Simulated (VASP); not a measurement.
Crystal: Be2SeO2.

```
Be Se O
1.0
     3.78442    0.00000    0.00000
     0.00000    3.78442    0.00000
     0.00000    0.00000    4.17467
Be Se O
2 1 2
Direct
  0.00000 0.50000 0.00000
  0.50000 0.00000 0.00000
  0.50000 0.50000 0.00000
  0.00000 0.00000 0.50000
  0.50000 0.50000 0.50000
```

The cell was generated, and may not be a known phase.

| Property | Result |
| --- | --- |
| Program | VASP 6.6.1 |
| Task | relaxation of cell and atoms |
| Functional | PBE |
| Potentials or basis | VASP PAW PBE potentials, release 64 (Be, Se, O) |
| Cutoff | 600 eV |
| k mesh | 4 × 4 × 4 |
| Occupations | gaussian, width 0.2 eV |
| Spin | no spin polarisation |

At the start: pressure 14.7 GPa; volume 11.96 Å³/atom.

How do energy, volume and symmetry change on relaxing?

Over 6 steps the energy falls by 550.5 meV/atom and the volume is 12.87 Å³/atom (+7.7 %); space group P4/mmm (No. 123, to 0.1 Å) before and after.

The path:
```csv
step,energy change (eV),largest force (eV/Å),pressure (GPa),volume (Å³)
1,0.0000,0.0000,14.73,59.79
2,-2.6118,0.0000,-6.63,68.62
3,-2.6350,0.0000,-6.79,69.25
4,-2.6378,0.0000,2.76,64.18
5,-2.7179,0.0000,-2.53,66.60
6,-2.7524,0.0000,-0.11,64.37
```

Final structure:
```
Be Se O
1.0
     4.22110    0.00000    0.00000
     0.00000    4.22110    0.00000
     0.00000    0.00000    3.61261
Be Se O
2 1 2
Direct
  0.00000 0.50000 0.00000
  0.50000 0.00000 0.00000
  0.50000 0.50000 0.00000
  0.00000 0.00000 0.50000
  0.50000 0.50000 0.50000
```

Run time: the PBE cell relaxation behind this (5 atoms in its input) took 1.8 min of wall time on one MPI rank of Intel Xeon 8481C. Launch command: `mpirun -np 1 vasp_std > vasp.out`. The host was shared with other jobs.
